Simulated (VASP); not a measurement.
Set up this calculation in VASP 6.6.1, as the native input.

```yaml
Task: single point
Functional: r2SCAN
Potentials_or_basis: VASP PAW PBE potentials, release 64 (Bi_d, Rh_pv)
Cutoff: 550 eV
k_mesh: 10 × 10 × 10
Occupations: fermi-dirac, width 0.0269 eV
Spin: no spin polarisation
Dipole_correction: no
Further_INCAR_settings: ALGO = Normal; EDIFF = 1e-06; NBANDS = 30
```

Crystal: BiRh2.

```
Bi Rh
1.0
     0.00000    3.06152    3.06152
     3.06152    0.00000    3.06152
     3.06152    3.06152    0.00000
Bi Rh
1 2
Direct
  0.00000 0.00000 0.00000
  0.25000 0.25000 0.25000
  0.75000 0.75000 0.75000
```

These files were run (other wordings do the same):

POSCAR

```
BiRh2
1.0
    0.0000000000      3.0615240000      3.0615240000
    3.0615240000      0.0000000000      3.0615240000
    3.0615240000      3.0615240000      0.0000000000
Bi Rh
1 2
Direct
    0.0000000000      0.0000000000      0.0000000000
    0.2500000000      0.2500000000      0.2500000000
    0.7500000000      0.7500000000      0.7500000000
```

INCAR.step1

```
PREC = Accurate
ENCUT = 550
ISMEAR = -1
SIGMA = 0.0269
LREAL = F
LASPH = T
NELM = 120
NBANDS = 30
GGA = PE
ALGO = Normal
EDIFF = 1E-5
LWAVE = T
LCHARG = F
GGA_COMPAT = F
```

INCAR.step2

```
PREC = Accurate
ENCUT = 550
EDIFF = 1E-6
ISMEAR = -1
SIGMA = 0.0269
LREAL = F
LASPH = T
NELM = 120
ALGO = Normal
ISIF = 2
LWAVE = F
LCHARG = F
METAGGA = R2SCAN
LMIXTAU = T
NBANDS = 30
ISTART = 1
GGA_COMPAT = F
```

KPOINTS

```
Automatic mesh
0
Gamma
  10 10 10
```

Potentials or basis: VASP PAW PBE potentials, release 64 (Bi_d, Rh_pv).

Run with:

```bash
$ cat potpaw_PBE.64/Bi_d/POTCAR potpaw_PBE.64/Rh_pv/POTCAR > POTCAR
$ cp INCAR.step1 INCAR
$ mpirun -np 1 vasp_std > vasp.out
$ cp INCAR.step2 INCAR
$ mpirun -np 1 vasp_std > vasp.out
```

Results of the run:

```yaml
Pressure: 3.2 GPa
Band_gap_on_the_k_mesh: zero (an odd number of electrons rules out a gap without spin polarisation)
```

Caveat: the cell stands under pressure; the PAW data sets were made with another functional, which shifts forces and pressure a little; spin-orbit coupling is left out, which moves the levels of the heavy elements.

Wall time 8.1 min on 1 thread of Intel Xeon 8481C, on a shared host, peak memory 0.26 GiB.
